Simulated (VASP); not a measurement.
# Si4IrPt2 (P-6m2) in VASP: a series of runs

Runs on Si4IrPt2. Level: PBE. Tasks: single point.

Everything below comes from runs of VASP 6.6.1. Logs are shortened: lines on timing, memory, paths and dates and some standing lists are left out, and cuts for length are marked.

**1. The cell of the first run**

The structure is hexagonal, space group P-6m2 (No. 187). Conventional cell: a = 4.992 Å, b = 4.992 Å, c = 8.285 Å, α = 90.00°, β = 90.00°, γ = 120.00°. Si (site symmetry mm2) has 4 Si at 2.39 to 2.60 Å and 2 Pt at 2.40 Å and 2 Ir at 2.50 Å within 3.2 Å. Within 3.0 Å of Si (site symmetry -6m2) lie 2 Pt at 2.28 Å. Ir (site symmetry -6m2) has 6 Si at 2.50 Å within 3.3 Å. Pt (site symmetry 3m) has 4 Si at 2.28 to 2.40 Å within 3.0 Å.

The cell was generated, and may not be a known phase.

**2. Single point, PBE**

INCAR

```
  PREC = Accurate
  ENCUT = 500
  EDIFF = 1E-6
  ISMEAR = 0
  SIGMA = 0.2
  LREAL = F
  LASPH = T
  NELM = 120
  ALGO = Normal
  ISIF = 2
  LWAVE = F
  LCHARG = F
  GGA = PE
  NBANDS = 32
  GGA_COMPAT = F
```

KPOINTS

```
Automatic mesh
0
Gamma
  4 4 3
```

POSCAR

```
Si4IrPt2
1.0
    4.9921289789      0.0000000000      0.0000000000
   -2.4960644894      4.3233105147      0.0000000000
    0.0000000000      0.0000000000      8.2851677908
Si Ir Pt
4 1 2
Direct
    0.1594992282      0.8405007718      0.0000000000
    0.1594992282      0.3189984564      0.0000000000
    0.6810015436      0.8405007718      0.0000000000
    0.3333333333      0.6666666667      0.5000000000
    0.6666666667      0.3333333333      0.0000000000
    0.3333333333      0.6666666667      0.7746348889
    0.3333333333      0.6666666667      0.2253651111
```

Potentials or basis: VASP PAW PBE potentials, release 64 (Si, Ir, Pt).

Launch:

```console
cat potpaw_PBE.64/Si/POTCAR potpaw_PBE.64/Ir/POTCAR potpaw_PBE.64/Pt/POTCAR > POTCAR
mpirun -np 1 vasp_std > vasp.out
```

OUTCAR:

```text
PREC = Accurate
   ENCUT = 500
   EDIFF = 1E-6
   ISMEAR = 0
   LREAL = F
   LASPH = T
   NELM = 120
   ISIF = 2
   GGA = PE

 ion  position               nearest neighbor table
   1  0.159  0.841  0.000-   2 2.39   3 2.39   6 2.40   7 2.40   5 2.50   5 2.50   2 2.60   3 2.60

   2  0.159  0.319  0.000-   1 2.39   3 2.39   6 2.40   7 2.40   5 2.50   5 2.50   1 2.60   3 2.60

   3  0.681  0.841  0.000-   1 2.39   2 2.39   6 2.40   7 2.40   5 2.50   5 2.50   1 2.60   2 2.60

   4  0.333  0.667  0.500-   6 2.28   7 2.28
   5  0.667  0.333  0.000-   3 2.50   2 2.50   1 2.50   1 2.50   3 2.50   2 2.50   6 3.43   7 3.43
                             6 3.43   7 3.43   6 3.43   7 3.43
   6  0.333  0.667  0.775-   4 2.28   1 2.40   2 2.40   3 2.40   5 3.43   5 3.43   5 3.43
   7  0.333  0.667  0.225-   4 2.28   1 2.40   2 2.40   3 2.40   5 3.43   5 3.43   5 3.43

  LATTYP: Found a hexagonal cell.
 ALAT       =     4.9921289789
 C/A-ratio  =     1.6596461802

  Lattice vectors:

 A1 = (   4.9921289789,   0.0000000000,   0.0000000000)
 A2 = (  -2.4960644894,   4.3233105147,   0.0000000000)
 A3 = (   0.0000000000,   0.0000000000,   8.2851677908)

Analysis of symmetry for initial positions (statically):
=====================================================================
 Subroutine PRICEL returns:
 Original cell was already a primitive cell.

 Routine SETGRP: Setting up the symmetry group for a
 hexagonal supercell.

 Subroutine GETGRP returns: Found 12 space group operations
 (whereof 12 operations were pure point group operations)
 out of a pool of 24 trial point group operations.

The static configuration has the point symmetry D_3h.

Analysis of symmetry for dynamics (positions and initial velocities):
=====================================================================
 Subroutine PRICEL returns:
 Original cell was already a primitive cell.

 Routine SETGRP: Setting up the symmetry group for a
 hexagonal supercell.

 Subroutine GETGRP returns: Found 12 space group operations
 (whereof 12 operations were pure point group operations)
 out of a pool of 24 trial point group operations.

The dynamic configuration has the point symmetry D_3h.

 Subroutine INISYM returns: Found 12 space group operations
 (whereof 12 operations are pure point group operations),
 and found     1 'primitive' translations

----------------------------------------------------------------------------------------

                                     Primitive cell

  volume of cell :     178.8148

  direct lattice vectors                    reciprocal lattice vectors
     4.992128979  0.000000000  0.000000000     0.200315337  0.115652114  0.000000000
    -2.496064489  4.323310515  0.000000000     0.000000000  0.231304228  0.000000000
     0.000000000  0.000000000  8.285167791     0.000000000  0.000000000  0.120697616

  length of vectors
     4.992128979  4.992128979  8.285167791     0.231304228  0.231304228  0.120697616

  position of ions in fractional coordinates (direct lattice)
     0.159499228  0.840500772  0.000000000
     0.159499228  0.318998456  0.000000000
     0.681001544  0.840500772  0.000000000
     0.333333333  0.666666667  0.500000000
     0.666666667  0.333333333  0.000000000
     0.333333333  0.666666667  0.774634889
     0.333333333  0.666666667  0.225365111

  ion indices of the primitive-cell ions
   primitive index   ion index
                 1           1
                 2           2
                 3           3
                 4           4
                 5           5
                 6           6
                 7           7

----------------------------------------------------------------------------------------

 KPOINTS: Automatic mesh

Automatic generation of k-mesh.
 Grid dimensions read from file:
 generate k-points for:    4    4    3

 Generating k-lattice:

  Cartesian coordinates                     Fractional coordinates (reciprocal lattice)
     0.050078834  0.028913028  0.000000000     0.250000000  0.000000000  0.000000000
     0.000000000  0.057826057  0.000000000     0.000000000  0.250000000  0.000000000
     0.000000000  0.000000000  0.040232539     0.000000000  0.000000000  0.333333333

  Length of vectors
     0.057826057  0.057826057  0.040232539

  Shift w.r.t. Gamma in fractional coordinates (k-lattice)
     0.000000000  0.000000000  0.000000000

 Subroutine IBZKPT returns following result:
 ===========================================

 Found      8 irreducible k-points:

 Following reciprocal coordinates:
            Coordinates               Weight
  0.000000  0.000000  0.000000      1.000000
  0.250000 -0.000000  0.000000      6.000000
  0.500000 -0.000000  0.000000      3.000000
  0.250000  0.250000  0.000000      6.000000
  0.000000  0.000000  0.333333      2.000000
  0.250000 -0.000000  0.333333     12.000000
  0.500000 -0.000000  0.333333      6.000000
  0.250000  0.250000  0.333333     12.000000
   k-points           NKPTS =      8   k-points in BZ     NKDIM =      8   number of bands    NBANDS=     32
   number of dos      NEDOS =    301   number of ions     NIONS =      7
   total plane-waves  NPLWV =  77760
   dimension x,y,z NGX =    36 NGY =   36 NGZ =   60
   dimension x,y,z NGXF=    72 NGYF=   72 NGZF=  120
   ions per type =               4   1   2
   NGX,Y,Z   is equivalent  to a cutoff of  11.99, 11.99, 12.04 a.u.
   NGXF,Y,Z  is equivalent  to a cutoff of  23.98, 23.98, 24.08 a.u.
 SYSTEM =  unknown system
   PREC   = accura    normal or accurate (medium, high low for compatibility)
   ISTART =      0    job   : 0-new  1-cont  2-samecut
   ICHARG =      2    charge: 1-file 2-atom 10-const
   ISPIN  =      1    spin polarized calculation?
   LNONCOLLINEAR =      F non collinear calculations
   LSORBIT =      F    spin-orbit coupling
   LASPH  =      T    aspherical Exc in radial PAW
   ENCUT  =  500.0 eV  36.75 Ry    6.06 a.u.   9.10  9.10 15.11*2*pi/ulx,y,z
   NELM   =    120;   NELMIN=  2; NELMDL= -5     # of ELM steps
   EDIFF  = 0.1E-05   stopping-criterion for ELM
   LREAL  =      F    real-space projection
   EDIFFG = 0.1E-04   stopping-criterion for IOM
   NSW    =      0    number of steps for IOM
   IBRION =     -1    ionic relax: 0-MD 1-quasi-New 2-CG
   NFREE  =      0    steps in history (QN), initial steepest desc. (CG)
   ISIF   =      2    stress and relaxation
   ISYM   =      2    0-nonsym 1-usesym 2-fastsym
   POTIM  = 0.5000    time-step for ionic-motion
   TEBEG  =    0.0;   TEEND  =   0.0 temperature during run
   PSTRESS=    0.0 pullay stress
   NELECT =      45.0000    total number of electrons
   NUPDOWN=      -1.0000    fix difference up-down
   EMIN   =  10.00;   EMAX   =-10.00  energy-range for DOS
   EFERMI =   0.00;   METHOD = LEGACY
   ISMEAR =     0;   SIGMA  =   0.20  broadening in eV -4-tet -1-fermi 0-gaus
   EFERMI_NEDOS =   21; number of points for ismear=-14 and -15
   IALGO  =     38    algorithm
   IMIX   =      4    mixing-type and parameters
     AMIX     =   0.40;   BMIX     =  1.00
     AMIX_MAG =   1.60;   BMIX_MAG =  1.00
  volume/ion in A,a.u.               =      25.54       172.39
  Fermi-wavevector in a.u.,A,eV,Ry     =   1.033581  1.953185 14.534962  1.068290
  Thomas-Fermi vector in A             =   2.167835
   LORBIT       =      0    0 simple, 1 ext, 2 COOP (PROOUT), +10 PAW based schemes
   GGA     = PE    functional components
   LHFCALC =     F    Hartree Fock is set to
   AEXX    =    0.0000 exact exchange contribution
   IVDW    =     0    specifies the selected vdW correction
   LEPSILON=     F    determine dielectric tensor
   LRPA    =     F    only Hartree local field effects (RPA)
 non-spin polarized calculation
 Gauss-broadening in eV      SIGMA  =   0.20
  energy-cutoff  :      500.00
  volume of cell :      178.81
 maximum number of plane-waves:      4558
   NGX = 19   NGY = 19   NGZ = 31

 number of electron      45.0000003 magnetization

 Free energy of the ion-electron system (eV)
  ---------------------------------------------------
  ext. energy  EPLUGINS =         0.00000000
  ---------------------------------------------------
  free energy    TOTEN  =       -40.90559916 eV

  energy without entropy =      -40.82715348  energy(sigma->0) =      -40.86637632

 E-fermi :   3.8596     XC(G=0):  -8.6691

 val. band max:        3.8411068168   @ k =   0.2500  -0.0000   0.0000
 cond. band min:       3.9183531905   @ k =   0.5000  -0.0000   0.0000
 fundamental gap:      0.0772463737
 Fermi energy:         3.8596428841

 k-point     1 :       0.0000    0.0000    0.0000
  band No.  band energies     occupation
      1      -9.3022      2.00000
      2      -4.5586      2.00000
      3      -3.9051      2.00000
      4      -3.9051      2.00000
      5      -2.8233      2.00000
      6      -2.2472      2.00000
[... 24 lines left out ...]
     31       7.6402      0.00000
     32       9.0575      0.00000

 k-point     2 :       0.2500   -0.0000    0.0000
  band No.  band energies     occupation
      1      -8.8267      2.00000
      2      -5.7879      2.00000
      3      -3.8048      2.00000
      4      -3.7622      2.00000
      5      -2.5544      2.00000
      6      -2.1482      2.00000
[... 24 lines left out ...]
     31       8.1644      0.00000
     32       9.5315      0.00000
[... 173 lines left out ...]
     31       8.6312      0.00000
     32       8.7050      0.00000

 k-point     8 :       0.2500    0.2500    0.3333
  band No.  band energies     occupation
      1      -7.9669      2.00000
      2      -6.6460      2.00000
      3      -4.8859      2.00000
      4      -4.1211      2.00000
      5      -2.1738      2.00000
      6      -1.5579      2.00000
[... 24 lines left out ...]
     31       9.6154      0.00000
     32       9.7368      0.00000

------------------------ aborting loop because EDIFF is reached ----------------------------------------

  FORCE on cell =-STRESS in cart. coord.  units (eV):
  Direction    XX          YY          ZZ          XY          YZ          ZX
  --------------------------------------------------------------------------------------
  -------------------------------------------------------------------------------------
  Total       -0.2277052     -0.2277052      0.1737489     -0.0000000      0.0000000     -0.0000000
  in kB       -2.0402338     -2.0402338      1.5567863     -0.0000000      0.0000000     -0.0000000
  external PRESSURE =      -0.8412271 kB  Pullay stress =       0.0000000 kB

 VOLUME and BASIS-vectors are now :
 -----------------------------------------------------------------------------
  energy-cutoff  :      500.00
  volume of cell :      178.81
      direct lattice vectors                 reciprocal lattice vectors
     4.992128979  0.000000000  0.000000000     0.200315337  0.115652114  0.000000000
    -2.496064489  4.323310515  0.000000000     0.000000000  0.231304228  0.000000000
     0.000000000  0.000000000  8.285167791     0.000000000  0.000000000  0.120697616

 POSITION                                       TOTAL-FORCE (eV/Angst)
 -----------------------------------------------------------------------------------
     -1.30170      3.63375      0.00000         0.021672     -0.012512      0.000000
      0.00000      1.37913      0.00000         0.000000      0.025025     -0.000000
      1.30170      3.63375      0.00000        -0.021672     -0.012512      0.000000
     -0.00000      2.88221      4.14258        -0.000000      0.000000      0.000000
      2.49606      1.44110      0.00000        -0.000000      0.000000      0.000000
     -0.00000      2.88221      6.41798        -0.000000      0.000000      0.062374
     -0.00000      2.88221      1.86719        -0.000000      0.000000     -0.062374
 -----------------------------------------------------------------------------------
    total drift:                                0.000000     -0.000000      0.000000

  FREE ENERGIE OF THE ION-ELECTRON SYSTEM (eV)
  ---------------------------------------------------
  free  energy   TOTEN  =       -40.9055991565 eV

  energy  without entropy=      -40.8271534790  energy(sigma->0) =      -40.86637632
```

It took 54 s on 1 thread of Intel Xeon 8481C, shared host; peak memory 0.28 GiB.

Results:

```yaml
Free_energy: -40.9056 eV
Pressure: -0.1 GPa
Largest_force: 0.062 eV/Å
Band_gap_on_the_k_mesh: zero (an odd number of electrons rules out a gap without spin polarisation)
```

Forces in eV/Å, atoms in the order of the input:
```
Si   0.022 -0.013  0.000
Si   0.000  0.025  0.000
Si  -0.022 -0.013  0.000
Si   0.000  0.000  0.000
Ir   0.000  0.000  0.000
Pt   0.000  0.000  0.062
Pt   0.000  0.000 -0.062
```

Levels at points of the mesh, in eV from the Fermi level:
| k point | band 18 | band 19 | band 20 | band 21 | band 22 | band 23 | band 24 | band 25 | band 26 | band 27 |
| --- | --- | --- | --- | --- | --- | --- | --- | --- | --- | --- |
| (0.00, 0.00, 0.00) | -1.72 | -1.72 | -1.64 | -1.64 | -0.16 | 0.28 | 0.28 | 0.33 | 2.31 | 2.31 |
| (0.50, 0.00, 0.00) | -2.07 | -1.97 | -1.75 | -1.55 | -0.42 | 0.06 | 0.73 | 1.23 | 2.04 | 2.57 |

Caveat: the k points lie up to 0.36 Å⁻¹ apart, too coarse for converged energies and pressures of a metal; spin-orbit coupling is left out, which moves the levels of the heavy elements; an odd number of electrons without spin polarisation forces a metal; a magnetic or distorted state may lie lower.

**3. Single point, PBE**

This run uses another cell than the first one, of 16.88 Å³/atom.

INCAR

```
ALGO = Normal ; EDIFF = 1E-6
ENCUT = 500 ; GGA = PE
GGA_COMPAT = False ; ISIF = 2
ISMEAR = 0 ; LASPH = True
LCHARG = True ; LELF = True
LREAL = False ; LVHAR = True
LWAVE = False ; NBANDS = 32
NELM = 120 ; PREC = Accurate
SIGMA = 0.2
```

KPOINTS

```
k-points
0
Gamma
  6 6 2
```

POSCAR

```
Si4IrPt2
1.0
    3.6203467348      0.0000000000      0.0000000000
   -1.8101733674      3.1353122429      0.0000000000
    0.0000000000      0.0000000000     10.4103140913
Si Ir Pt
4 1 2
Direct
    0.3333333333      0.6666666667      0.8757736062
    0.3333333333      0.6666666667      0.1242263938
    0.3333333333      0.6666666667      0.3863736672
    0.3333333333      0.6666666667      0.6136263328
    0.6666666667      0.3333333333      0.0000000000
    0.6666666667      0.3333333333      0.2686929395
    0.6666666667      0.3333333333      0.7313070605
```

Potentials or basis: VASP PAW PBE potentials, release 64 (Si, Ir, Pt).

Launch:

```console
cat potpaw_PBE.64/Si/POTCAR potpaw_PBE.64/Ir/POTCAR potpaw_PBE.64/Pt/POTCAR > POTCAR
mpirun -np 1 vasp_std > vasp.out
```

It took 49 s on 1 thread of Intel Xeon 8481C, shared host; peak memory 0.26 GiB.

The run converged. Its results:

```
Free energy            : -45.8485 eV
Pressure               : 0.0 GPa
Largest force          : 0.057 eV/Å
Band gap on the k mesh : zero (an odd number of electrons rules out a gap without spin polarisation)
```

Forces in eV/Å, atoms in the order of the input:
```
Si   0.000  0.000 -0.057
Si   0.000  0.000  0.057
Si   0.000  0.000 -0.016
Si   0.000  0.000  0.016
Ir   0.000  0.000  0.000
Pt   0.000  0.000 -0.046
Pt   0.000  0.000  0.046
```

Levels at points of the mesh, in eV from the Fermi level:
```
           k point  band 19  band 20  band 21  band 22  band 23  band 24  band 25  band 26
(0.00, 0.00, 0.00)    -2.80    -0.87     1.13     1.96     2.79     2.79     3.99     3.99
(0.50, 0.00, 0.00)    -2.61    -2.49    -2.36    -2.03    -1.61    -0.55     1.58     2.24
(0.00, 0.00, 0.50)    -2.83    -1.49     0.66     2.98     2.98     3.46     3.69     3.69
(0.50, 0.00, 0.50)    -2.74    -2.48    -2.23    -2.01    -1.68    -0.22     0.74     1.76
```

Caveat: spin-orbit coupling is left out, which moves the levels of the heavy elements; an odd number of electrons without spin polarisation forces a metal; a magnetic or distorted state may lie lower.

The gap in the log of VASP goes by the Fermi energy; the results here count the filled bands.